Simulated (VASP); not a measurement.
A run of VASP 6.6.1 is set up as follows.

The input INCAR:

```
PREC = Accurate ; ENCUT = 520
EDIFF = 1E-6 ; ISMEAR = 0
SIGMA = 0.1 ; LREAL = F
LASPH = T ; NELM = 100
ALGO = Normal ; ISIF = 2
LWAVE = F ; LCHARG = T
GGA = PE ; LELF = T
LVHAR = T ; NBANDS = 41
```

The input KPOINTS:

```
regular mesh
0
Gamma
  4 4 2
```

The input POSCAR:

```
AlGa3P4
1.0
    3.9118341738      0.0000193007     -0.0012863282
   -0.0000000619      3.9109325546      0.0009129530
   -0.0013928039      0.0031579598     10.9290927105
Al Ga P
1 3 4
Direct
    0.4998935190      0.4999234865      0.4999853651
    0.0000143925     -0.0001719966      0.7499995268
    0.5001505544      0.5002250254      0.0000326004
   -0.0002938449     -0.0001581671      0.2500049957
    0.5001447349      0.0003561707      0.8750773416
    0.0002294788      0.4999569704      0.1249453034
    0.4998295341     -0.0000222758      0.3756832001
    0.0000316311      0.4998907867      0.6242716669
```

Potentials or basis: VASP PAW PBE potentials, release 64 (Al, Ga_d, P).

Run with:

```bash
$ cat potpaw_PBE.64/Al/POTCAR potpaw_PBE.64/Ga_d/POTCAR potpaw_PBE.64/P/POTCAR > POTCAR
$ mpirun -np 1 vasp_std > vasp.out
```

(1) Estimate the largest force.

(2) Estimate the pressure.

## Answers

(1) 0.009 eV/Å.

(2) 0.0 GPa.

Time and hardware: the PBE single point behind this (8 atoms in its input) took 86 s of wall time on one MPI rank of AMD EPYC 9R45 (Zen 5). The host was shared with other jobs.
